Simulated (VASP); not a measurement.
Write the native input for VASP 6.6.1 that does the following.

```
Task                   : single point
Functional             : PBE
Dispersion             : D3(BJ)
Potentials or basis    : VASP PAW PBE potentials, release 64 (Nb_sv)
Cutoff                 : 500 eV
k mesh                 : 18 × 18 × 18
Occupations            : gaussian, width 0.1 eV
Spin                   : no spin polarisation
Dipole correction      : no
Further INCAR settings : ALGO = Normal; EDIFF = 1e-06; NBANDS = 12
```

The structure of Nb lies in POSCAR:

```
Nb
1.0
    0.0000000000      2.0820883961      2.0820883961
    2.0820883961      0.0000000000      2.0820883961
    2.0820883961      2.0820883961      0.0000000000
Nb
1
Direct
    0.0000000000      0.0000000000      0.0000000000
```

This isn't the form of Nb at room conditions, which is bcc.

One way to write it, as run:

INCAR

```
SYSTEM = Nb
ALGO     = Normal         ! electronic algorithm
EDIFF    = 1E-6           ! SCF threshold, eV
ENCUT    = 500            ! plane-wave cutoff, eV
GGA      = PE             ! functional
GGA_COMPAT= .FALSE.      
ISIF     = 2              ! what is computed and relaxed
ISMEAR   = 0              ! smearing method
IVDW     = 12             ! dispersion correction
LASPH    = .TRUE.         ! aspherical terms in the spheres
LCHARG   = .TRUE.         ! write CHGCAR
LELF     = .TRUE.         ! ELF
LREAL    = .FALSE.        ! projectors in reciprocal space
LVHAR    = .TRUE.       
LWAVE    = .FALSE.        ! write WAVECAR
NBANDS   = 12             ! bands
NELM     = 120            ! most SCF steps
PREC     = Accurate       ! precision mode
SIGMA    = 0.1            ! smearing width, eV
```

KPOINTS

```
k-points
0
G
  18 18 18
  0 0 0
```

Potentials or basis: VASP PAW PBE potentials, release 64 (Nb_sv).

Command:

```console
$ cat potpaw_PBE.64/Nb_sv/POTCAR > POTCAR
$ mpirun -np 1 vasp_std > vasp.out
```

Results of the run:

* Pressure: -0.4 GPa
* Band gap on the k mesh: zero (an odd number of electrons rules out a gap without spin polarisation)
* Dispersion energy per atom: -0.735 eV

Wall time 27 s on 1 thread of Intel(R) Xeon(R) Processor (Emerald Rapids) (shared host), peak memory 0.18 GiB.
